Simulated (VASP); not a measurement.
A run of VASP 6.6.1 is set up as follows.

Contents of POSCAR:

```
InP
1.0
    0.0000000000      2.9429201755      2.9429201755
    2.9429201755      0.0000000000      2.9429201755
    2.9429201755      2.9429201755      0.0000000000
In P
1 1
Direct
    0.0000000000      0.0000000000      0.0000000000
    0.2500000000      0.2500000000      0.2500000000
```

The input INCAR.step1:

```
PREC = Accurate
ENCUT = 550
ISMEAR = -1
SIGMA = 0.03
LREAL = False
LASPH = True
NELM = 120
NBANDS = 16
GGA = PE
ALGO = Normal
EDIFF = 1E-5
LWAVE = True
LCHARG = False
GGA_COMPAT = False
```

INCAR.step2

```
PREC = Accurate
ENCUT = 550
EDIFF = 1E-6
ISMEAR = -1
SIGMA = 0.03
LREAL = False
LASPH = True
NELM = 120
ALGO = Normal
ISIF = 2
LWAVE = False
LCHARG = False
METAGGA = R2SCAN
LMIXTAU = True
LUSE_VDW = True
IVDW_NL = 2
BPARAM = 11.95
CPARAM = 0.0093
NBANDS = 16
ISTART = 1
GGA_COMPAT = False
```

KPOINTS

```
regular mesh
0
Gamma
  8 8 8
```

Potentials or basis: VASP PAW PBE potentials, release 64 (In_d, P).

Run with:

```sh
$ cat potpaw_PBE.64/In_d/POTCAR potpaw_PBE.64/P/POTCAR > POTCAR
$ cp INCAR.step1 INCAR
$ mpirun -np 1 vasp_std > vasp.out
$ cp INCAR.step2 INCAR
$ mpirun -np 1 vasp_std > vasp.out
```

What does it give for the pressure?

0.0 GPa.

Predict the band gap on the k mesh.

1.07 eV.

Caveat: the PAW data sets were made with another functional, which shifts forces and pressure a little; spin-orbit coupling is left out, which moves the levels of the heavy elements.

Cost: the VASP run behind this (2 atoms in its input) took 3.2 min of wall time on one MPI rank of Intel Xeon 8259CL. The host was shared with other jobs, which can slow a run.
